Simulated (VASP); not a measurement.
# Li (Im-3m) in VASP: a series of runs, part 2 of 2

VASP 6.6.1.

## (5) Relaxation of cell and atoms, PBE

This run uses another cell than the first one, of 17.73 Å³/atom.

File INCAR:

```
SYSTEM = Li
PREC = Accurate ; ENCUT = 600
EDIFF = 1E-6 ; ISMEAR = -1
SIGMA = 0.03 ; LREAL = .False.
LASPH = .True. ; NELM = 80
ALGO = Normal ; ISIF = 3
LWAVE = .False. ; LCHARG = .False.
GGA = PE ; IBRION = 2
NSW = 100 ; EDIFFG = -0.005
```

File KPOINTS:

```
Automatic mesh
0
Gamma
  14 14 14
  0 0 0
```

File POSCAR:

```
Li
1.0
   -1.6425856075      1.6425856075      1.6425856075
    1.6425856075     -1.6425856075      1.6425856075
    1.6425856075      1.6425856075     -1.6425856075
Li
1
Direct
    0.0000000000      0.0000000000      0.0000000000
```

Potentials or basis: VASP PAW PBE potentials, release 64 (Li_sv).

Command:

```bash
cat potpaw_PBE.64/Li_sv/POTCAR > POTCAR
mpirun -np 1 vasp_std > vasp.out
```

OUTCAR:

```text
SYSTEM = Li
   PREC = Accurate
   ENCUT = 600
   EDIFF = 1E-6
   ISMEAR = -1
   LREAL = .False.
   LASPH = .True.
   NELM = 80
   ISIF = 3
   GGA = PE
   IBRION = 2
   NSW = 100
   EDIFFG = -0.005

 ion  position               nearest neighbor table
   1  0.000  0.000  0.000-

  LATTYP: Found a body centered cubic cell.
 ALAT       =     3.2851712150

  Lattice vectors:

 A1 = (  -1.6425856075,   1.6425856075,   1.6425856075)
 A2 = (   1.6425856075,  -1.6425856075,   1.6425856075)
 A3 = (   1.6425856075,   1.6425856075,  -1.6425856075)

Analysis of symmetry for initial positions (statically):
=====================================================================
 Subroutine PRICEL returns:
 Original cell was already a primitive cell.

 Routine SETGRP: Setting up the symmetry group for a
 body centered cubic supercell.

 Subroutine GETGRP returns: Found 48 space group operations
 (whereof 48 operations were pure point group operations)
 out of a pool of 48 trial point group operations.
[... 162 lines left out ...]

------------------------ aborting loop because EDIFF is reached ----------------------------------------

  FORCE on cell =-STRESS in cart. coord.  units (eV):
  Direction    XX          YY          ZZ          XY          YZ          ZX
  --------------------------------------------------------------------------------------
  -------------------------------------------------------------------------------------
  Total        0.2439804      0.2439804      0.2439804      0.0000000      0.0000000     -0.0000000
  in kB       22.0506559     22.0506559     22.0506559      0.0000000      0.0000000     -0.0000000
  external PRESSURE =      22.0506559 kB  Pullay stress =       0.0000000 kB
[... 92 lines left out ...]
--------------------------------------- Ionic step        4  -------------------------------------------

 number of electron       3.0000001 magnetization

 Free energy of the ion-electron system (eV)
  ---------------------------------------------------
  ext. energy  EPLUGINS =         0.00000000
  ---------------------------------------------------
  free energy    TOTEN  =        -1.90171596 eV

  energy without entropy =       -1.89946466  energy(sigma->0) =       -1.90059031

 E-fermi :   0.6217     XC(G=0):  -7.0504

 val. band max:        0.6142014947   @ k =   0.2857   0.2143   0.0000
 cond. band min:       0.6451374862   @ k =  -0.3571   0.4286   0.1429
 fundamental gap:      0.0309359915
 Fermi energy:         0.6216883281

 k-point     1 :       0.0000    0.0000    0.0000
  band No.  band energies     occupation
      1     -45.8909      2.00000
      2      -2.9319      2.00000
      3      15.2625      0.00000
      4      15.2625      0.00000
      5      15.2626      0.00000
[... 177 lines left out ...]
 k-point    24 :       0.3571    0.2857    0.0000
  band No.  band energies     occupation
      1     -45.8689      2.00000
      2       2.4124      0.00000
      3       3.4771      0.00000
      4       6.9066      0.00000
      5      11.2677      0.00000

 [... further k-points ...]
[... 5 lines left out ...]
  --------------------------------------------------------------------------------------
  -------------------------------------------------------------------------------------
  Total        0.0008215      0.0008215      0.0008215      0.0000000      0.0000000      0.0000000
  in kB        0.0650951      0.0650951      0.0650951      0.0000000      0.0000000      0.0000000
  external PRESSURE =       0.0650951 kB  Pullay stress =       0.0000000 kB
[... 16 lines left out ...]
  FREE ENERGIE OF THE ION-ELECTRON SYSTEM (eV)
  ---------------------------------------------------
  free  energy   TOTEN  =        -1.9017159584 eV

  energy  without entropy=       -1.8994646631  energy(sigma->0) =       -1.90059031

 reached required accuracy - stopping structural energy minimisation
```

CONTCAR:

```text
Li
   1.00000000000000
    -1.7162144863373165    1.7162144863373165    1.7162144863373165
     1.7162144863373165   -1.7162144863373165    1.7162144863373165
     1.7162144863373165    1.7162144863373165   -1.7162144863373165
  Li
     1
Direct
     0.0000000000000000    0.0000000000000000    0.0000000000000000

  0.00000000E+00  0.00000000E+00  0.00000000E+00
```

Wall time 22 s (1 thread of Intel Xeon 8259CL, shared host); peak memory 0.13 GiB.

What came out:

* Free energy: -1.9017 eV
* Relaxed volume: 20.22 Å³/atom
* Relaxed cell: a = 2.973 Å, b = 2.973 Å, c = 2.973 Å, α = 109.47°, β = 109.47°, γ = 109.47°
* Space group after relaxing (to 0.1 Å): Im-3m (No. 229)
* Energy gained by relaxing: 15.8 meV/atom
* Ionic steps: 4
* Pressure after relaxing: 0.0 GPa
* Band gap on the k mesh: zero (an odd number of electrons rules out a gap without spin polarisation)

The path:
```tsv
step	energy change (eV)	largest force (eV/Å)	pressure (GPa)	volume (Å³)
1	0.0000	0.0000	2.21	17.73
2	-0.0074	0.0000	1.53	18.36
3	-0.0157	0.0000	0.13	20.04
4	-0.0158	0.0000	0.01	20.22
```

Final structure:
```
CELL_PARAMETERS angstrom
-1.71621 1.71621 1.71621
1.71621 -1.71621 1.71621
1.71621 1.71621 -1.71621
ATOMIC_POSITIONS crystal
Li 0.00000 0.00000 0.00000
```

Caveat: the cutoff is under 1.25 times the usual one of these potentials, so pressure, stress and relaxed cells hold a basis-set (Pulay) error.

## (6) Overview

```csv
task,cell,k mesh,cutoff (eV),gap on the mesh (eV)
single point,"a = 2.995 Å, angles 109.5°, 1 atom",14 × 14 × 14,520,none
single point,"a = 3.014 Å, angles 109.5°, 1 atom",14 × 14 × 14,520,none
single point,"a = 3.014 Å, angles 109.5°, 1 atom","14 × 14 × 14, shifted",520,none
relaxation of cell and atoms,"relaxed from a = 2.845 Å, angles 109.5°, 1 atom",14 × 14 × 14,600,none
```

Alike in all rows: level PBE; potentials or basis VASP PAW PBE potentials, release 64 (Li_sv); no spin polarisation; smearing fermi-dirac 0.03 eV.

Caveats: the cutoff is under 1.25 times the usual one of these potentials, so pressure, stress and relaxed cells hold a basis-set (Pulay) error.

Total energies depend on the potentials used, so only differences within one code and one set of settings carry meaning.

The gap in the log of VASP goes by the Fermi energy; the results here count the filled bands.